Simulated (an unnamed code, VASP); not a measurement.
## One calculation of YN, two programs

File INCAR:

```
  ALGO = Normal
  EDIFF = 1E-6
  ENCUT = 600
  GGA_COMPAT = F
  ISIF = 2
  ISMEAR = 0
  LASPH = T
  LCHARG = T
  LELF = T
  LREAL = F
  LVHAR = T
  LWAVE = F
  NBANDS = 15
  NELM = 120
  PREC = Accurate
  SIGMA = 0.02
```

File KPOINTS:

```
k-points
0
Gamma
  9 9 9
```

Contents of POSCAR:

```
YN
1.0
    0.0000000000      2.4385000000      2.4385000000
    2.4385000000      0.0000000000      2.4385000000
    2.4385000000      2.4385000000      0.0000000000
Y N
1 1
Direct
    0.0000000000      0.0000000000      0.0000000000
    0.5000000000      0.5000000000      0.5000000000
```

The input input.yaml:

```yaml
crystal:
  lattice:
    - [0.0, 2.4385, 2.4385]
    - [2.4385, 0.0, 2.4385]
    - [2.4385, 2.4385, 0.0]
  atoms:
    - { symbol: "Y", position: [0.0, 0.0, 0.0] }
    - { symbol: "N", position: [0.5, 0.5, 0.5] }
kpoints:
  mp_grid: { grid: [9, 9, 9] }
scf:
  occupations: { method: gaussian, width: 0.02 }
hamiltonian:
  xc: lda
  pseudopotentials: { kind: all_electron, lapw: { basis_error: 0.001 } }
output:
  forces: true
  stress: true
  eigenvalues: true
```

Alike in both runs: task single point; functional LDA; k mesh 9 × 9 × 9; occupations gaussian, width 0.02 eV; no spin polarisation.

|  | VASP | unnamed code |
| --- | --- | --- |
| version | VASP 6.6.1 | unnamed code |
| potentials or method | VASP PAW LDA potentials, release 64 (Y_sv, N), cutoff 600 eV | all-electron LAPW, scalar-relativistic |

```tsv
	VASP	unnamed code	unnamed code less VASP
gap on the k mesh at the Fermi level (eV)	0.13	0.14	+0.010
least direct gap on the mesh (eV)	0.53	0.54	+0.012
pressure (GPa)	-5.8	-5.9	-0.10
```

LDA's correlation is that of Perdew and Zunger in VASP and of Perdew and Wang (1992) in the unnamed code. The unnamed code ran all-electron here, and VASP with PAW potentials.

Cost of the runs:

- unnamed code: 4.8 s of wall time on 1 thread of an Arm Neoverse V2, started by `dft run input.yaml --threads 1 --pin off --max-ram 3072MiB --backend cpu --events-out ev --progress --plain --runs-dir out`.

Each time is that of a single run on a host shared with other jobs, which can slow it. A run may also have computed things that aren't shown. The unnamed code was a development build. These times show the scale of the cost.
